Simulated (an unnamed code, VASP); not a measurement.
**Y: VASP beside the unnamed code**

File INCAR:

```
ALGO     = Fast           # electronic algorithm
EDIFF    = 1E-6           # SCF threshold, eV
ENCUT    = 520            # plane-wave cutoff, eV
GGA      = PS             # functional
ISIF     = 2              # what is computed and relaxed
ISMEAR   = 0              # smearing method
LASPH    = T              # aspherical terms in the spheres
LCHARG   = F              # write CHGCAR
LREAL    = F              # projectors in reciprocal space
LWAVE    = F              # write WAVECAR
NBANDS   = 18             # bands
NELM     = 100            # most SCF steps
PREC     = Accurate       # precision mode
SIGMA    = 0.15           # smearing width, eV
```

The input KPOINTS:

```
k-points
0
Gamma
  18 18 8
```

Contents of POSCAR:

```
Y
1.0
    3.8340741989      0.0000000000      0.0000000000
   -1.9170370994      3.3204056563      0.0000000000
    0.0000000000      0.0000000000      5.8910850000
Y
2
Direct
    0.3333333333      0.6666666667      0.2500000000
    0.6666666667      0.3333333333      0.7500000000
```

Input for the unnamed code:

```yaml
crystal:
  lattice:
    - [3.8340741989, 0.0, 0.0]
    - [-1.9170370994, 3.3204056563, 0.0]
    - [0.0, 0.0, 5.891085]
  atoms:
    - { symbol: "Y", position: [0.3333333333, 0.6666666667, 0.25] }
    - { symbol: "Y", position: [0.6666666667, 0.3333333333, 0.75] }
basis:
  ecutwfc: 420
kpoints:
  mp_grid: { grid: [18, 18, 8] }
hamiltonian:
  xc: pbesol
scf:
  occupations: { method: gaussian, width: 0.15 }
output:
  forces: true
  stress: true
  eigenvalues: true
```

Change from the starting cell: strain +0.050 along x and y, +0.025 along z, atoms carried along.

Alike in both runs: task single point; functional PBEsol; k mesh 18 × 18 × 8; occupations gaussian, width 0.15 eV; no spin polarisation.

|  | VASP | unnamed code |
| --- | --- | --- |
| version | VASP 6.6.1 | unnamed code |
| potentials or method | VASP PAW PBE potentials, release 64 (Y_sv) | scalar-relativistic, plane waves, PAW |
| plane-wave cutoff (eV) | 520 | 420 |
| valence electrons in the cell | 22 | 22 |

```csv
,VASP,unnamed code,unnamed code less VASP
gap on the k mesh at the Fermi level (eV),none,none,-
pressure (GPa),-5.8,-5.8,+0.06
"traceless stress, the component that is largest in VASP (GPa)",0.35,0.36,+0.002
```

VASP's potentials were made for PBE, not for PBEsol. A gap of «none» marks a metal or a gap that the smearing closes.

Time and hardware:

|  | VASP | unnamed code |
| --- | --- | --- |
| wall time | not given | 6.7 s |
| run on | 1 core | 1 thread |
| processor | virtual AMD Turin | Arm Neoverse V2 |
| launch command | `mpirun -np 1 vasp_std > vasp.out` | `dft run input.yaml --threads 1 --pin off --max-ram 2560MiB --backend cpu --events-out ev --progress --plain --runs-dir out` |

Each run was timed once on a host shared with other jobs, which can slow it. A run may also have computed things that aren't shown. The unnamed code was a development build.
